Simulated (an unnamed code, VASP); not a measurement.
# MgSe: VASP beside the unnamed code

```
Mg Se
1.0
     0.00000    2.76323    2.76323
     2.76323    0.00000    2.76323
     2.76323    2.76323    0.00000
Mg Se
1 1
Direct
  0.00000 0.00000 0.00000
  0.50000 0.50000 0.50000
```

Alike in both runs: functional PBE; k mesh 4 × 4 × 4; occupations gaussian, width 0.15 eV; no spin polarisation.

The unnamed code relaxed the structure, and its values are those at the end. VASP's run is a single point on that final structure, the one shown.

|  | VASP | unnamed code |
| --- | --- | --- |
| version | VASP 6.6.1 | unnamed code |
| potentials or method | VASP PAW PBE potentials, release 64 (Mg, Se), cutoff 600 eV | scalar-relativistic, plane waves, PAW |
| valence electrons in the cell | 8 | 26 |

```csv
,VASP,unnamed code,unnamed code less VASP
gap on the k mesh at the Fermi level (eV),1.70,1.72,+0.024
least direct gap on the mesh (eV),2.31,2.32,+0.012
pressure (GPa),-0.3,-0.2,+0.12
```

VASP's potentials hold 8 valence electrons a cell and the unnamed code's 26, so a difference there can come from the potentials and not from the codes.

The k mesh is coarse, so the values compare programs but aren't converged.

Time and hardware:

- unnamed code: 3.1 s of wall time on 1 thread of an Intel Xeon at 2.3 GHz, started by `dft run input.yaml --threads 1 --pin off --max-ram 2304MiB --backend cpu --events-out ev --progress --plain --runs-dir out`.

Each run was timed once on a shared host, so it is rough. The unnamed code's time covers its whole relaxation, of 4 steps. The unnamed code was a development build. These times show the scale of the cost.
